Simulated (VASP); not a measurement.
# Ti8O16F (a cell with a defect) in VASP: settings compared, part 2 of 2

VASP 6.6.1. The steps go on from the part before.

**3. Single point, LDA**

The input, INCAR:

```
PREC     = Accurate       # precision mode
ENCUT    = 520            # plane-wave cutoff, eV
EDIFF    = 1E-6           # SCF threshold, eV
ISMEAR   = -1             # smearing method
SIGMA    = 0.01           # smearing width, eV
LREAL    = False          # projectors in reciprocal space
LASPH    = True           # aspherical terms in the spheres
NELM     = 120            # most SCF steps
ALGO     = Normal         # electronic algorithm
ISIF     = 2              # what is computed and relaxed
LWAVE    = False          # write WAVECAR
LCHARG   = False          # write CHGCAR
GGA      = CA             # functional
NBANDS   = 118            # bands
NELECT   = 200.0        
GGA_COMPAT= False
```

The input, KPOINTS:

```
Automatic mesh
0
Gamma
  1 1 1
  0.25 0.25 0.25
```

The input, POSCAR:

```
Ti8O16F
1.0
    4.6435389800      4.6435389800      0.0000000000
   -4.6435389800      4.6435389800      0.0000000000
    0.0000000000      0.0000000000      5.9273749100
Ti O F
8 16 1
Direct
    0.0219093400      0.5334417200      0.0067261500
    0.4594069800     -0.0123583200     -0.0073063900
    0.0008714800     -0.0107263400      0.2444204000
    0.5243963400      0.4962004100      0.2548430800
    0.0157854800      0.4946748500      0.5047614600
    0.5043277500      0.0012831300      0.4859004600
   -0.0371034100      0.0137817100      0.7497171200
    0.5255326300      0.4963135900      0.7566563100
    0.1954252700      0.4650737400      0.2588049600
    0.6914108700      0.0002507100      0.2510484800
    0.0004586400      0.1839124700     -0.0046975800
    0.5360609100      0.6973132800     -0.0137789800
   -0.0813356200      0.7997406900     -0.0407668800
    0.4989591200      0.3106612800     -0.0028297400
    0.3083426600      0.0638713000      0.2706792900
    0.8119431100      0.4973734100      0.2429988800
    0.2014966600      0.5027010300      0.7510911600
    0.6743815900      0.0256376600      0.7513414300
   -0.0132337000      0.1844963000      0.4882046500
    0.5011409900      0.7004047900      0.4936546500
   -0.0011895800      0.7945059200      0.4868870700
    0.5170175900      0.3166754600      0.4992990400
    0.2924872300      0.0004784900      0.7473278300
    0.8160576000      0.4813697700      0.7462553300
    0.2181110700      0.7815773100      0.1069527300
```

Potentials or basis: VASP PAW LDA potentials, release 64 (Ti_sv, O, F).

On the command line:

```console
$ cat potpaw_LDA.64/Ti_sv/POTCAR potpaw_LDA.64/O/POTCAR potpaw_LDA.64/F/POTCAR > POTCAR
$ mpirun -np 1 vasp_std > vasp.out
```

OUTCAR:

```text
PREC = Accurate
   ENCUT = 520
   EDIFF = 1E-6
   ISMEAR = -1
   LREAL = False
   LASPH = True
   NELM = 120
   ISIF = 2
   GGA = CA
   NELECT = 200.0

 ion  position               nearest neighbor table
   1  0.022  0.533  0.007-  13 1.90  17 1.93   9 1.93  16 1.98  24 2.08  25 2.16  11 2.30
   2  0.459  0.988  0.993-  23 1.82  12 1.97  15 1.99  18 2.03  14 2.14  10 2.16  25 2.19
   3  0.001  0.989  0.244-  21 1.92  19 1.93  11 1.95  10 2.03  15 2.08  25 2.14  13 2.17
   4  0.524  0.496  0.255-  22 1.87  16 1.89  20 1.96  14 1.96  12 2.07   9 2.17
   5  0.016  0.495  0.505-   9 1.89  17 1.90  24 1.94  21 1.97  19 2.05  16 2.05
[... 705 lines left out ...]
  in kB        4.5547687     -8.3856001    -27.3318538      9.7911864     12.3195298     17.0167897
  external PRESSURE =     -10.3875617 kB  Pullay stress =       0.0000000 kB

 VOLUME and BASIS-vectors are now :
 -----------------------------------------------------------------------------
  energy-cutoff  :      520.00
  volume of cell :      255.62
      direct lattice vectors                 reciprocal lattice vectors
     4.643538980  4.643538980  0.000000000     0.107676495  0.107676495  0.000000000
    -4.643538980  4.643538980  0.000000000    -0.107676495  0.107676495  0.000000000
     0.000000000  0.000000000  5.927374910     0.000000000  0.000000000  0.168708748

 POSITION                                       TOTAL-FORCE (eV/Angst)
 -----------------------------------------------------------------------------------
     -2.37532      2.57879      0.03987        -0.031170      0.021467     -0.193319
     -2.45288      6.71943      5.88407        -0.003708      0.001278      0.111738
     -4.58968      4.59778      1.44877         0.119296     -0.004584     -0.046076
      0.13093      4.73918      1.51055        -0.065461     -0.142344     -0.002007
     -2.22374      2.37034      2.99191        -0.027635     -0.110993     -0.173775
      2.33591      2.34782      2.88011        -0.021349      0.129791      0.159919
[... 17 lines left out ...]
      1.55414      6.02465      4.42334         0.023424      0.118026      0.083734
     -2.61648      4.64209      0.63395        -0.219117      0.014913      0.012659
 -----------------------------------------------------------------------------------
    total drift:                               -0.000446      0.000679     -0.000564

  FREE ENERGIE OF THE ION-ELECTRON SYSTEM (eV)
  ---------------------------------------------------
  free  energy   TOTEN  =      -231.3210166637 eV

  energy  without entropy=     -231.3210166637  energy(sigma->0) =     -231.32101666
```

Wall time 5.1 min (1 thread of Intel Xeon (Emerald Rapids), shared host); peak memory 0.31 GiB.

Results:

```
Free energy   : -231.3210 eV
Largest force : 0.343 eV/Å
```

Forces on the atoms (eV/Å):
```
Ti  -0.031  0.021 -0.193
Ti  -0.004  0.001  0.112
Ti   0.119 -0.005 -0.046
Ti  -0.065 -0.142 -0.002
Ti  -0.028 -0.111 -0.174
Ti  -0.021  0.130  0.160
Ti   0.201  0.066  0.049
Ti   0.059  0.044  0.029
O   -0.102  0.025  0.093
O   -0.055 -0.078  0.028
O    0.080 -0.124  0.032
O   -0.031 -0.101 -0.104
O    0.026  0.174  0.094
O   -0.060  0.164 -0.013
O    0.290 -0.144 -0.115
O    0.094  0.140  0.125
O   -0.097 -0.074  0.072
O   -0.053 -0.221 -0.101
O   -0.021 -0.076  0.004
O    0.031  0.030 -0.142
O   -0.137  0.053  0.046
O   -0.074  0.051 -0.075
O    0.074  0.043  0.027
O    0.023  0.118  0.084
F   -0.219  0.015  0.013
```

Caveat: the cell carries a net charge on a neutralising background, which shifts energy and pressure; the cell is charged against a uniform background, so pressure and absolute levels hang on convention.
